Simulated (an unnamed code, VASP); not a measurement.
## Zr4Al: VASP beside the unnamed code

```
Zr Al
1.0
     4.66058    0.00000    0.00000
     0.00000    4.66058    0.00000
     0.00000    0.00000    4.66058
Zr Al
4 1
Direct
  0.00000 0.50000 0.50000
  0.50000 0.00000 0.50000
  0.50000 0.50000 0.00000
  0.50000 0.50000 0.50000
  0.00000 0.00000 0.00000
```

Alike in both runs: task single point; functional PBE; k mesh 4 × 4 × 4; occupations gaussian, width 0.1 eV; no spin polarisation.

|  | VASP | unnamed code |
| --- | --- | --- |
| version | VASP 6.6.1 | unnamed code |
| potentials or method | VASP PAW PBE potentials, release 64 (Zr_sv, Al) | scalar-relativistic, plane waves, PAW |
| plane-wave cutoff (eV) | 500 | 420 |
| valence electrons in the cell | 51 | 51 |

VASP gave:

| Item | Value |
| --- | --- |
| gap on the k mesh at the Fermi level (eV) | none |
| pressure (GPa) | 26.9 |

Problem. Estimate the unnamed code's values.

Solution. gap on the k mesh at the Fermi level (eV): none; pressure (GPa): 26.4.

A gap of «none» marks a metal or a gap that the smearing closes.

Time and hardware:

- unnamed code: 2.3 s of wall time on 1 thread of an Arm Neoverse V1, started by `dft run input.yaml --threads 1 --pin off --max-ram 2048MiB --backend cpu --events-out ev --progress --plain --runs-dir out`.

Each time is that of a single run on a host shared with other jobs, which can slow it. A time includes anything else that the run computed. The unnamed code was a development build. These times show the scale of the cost.
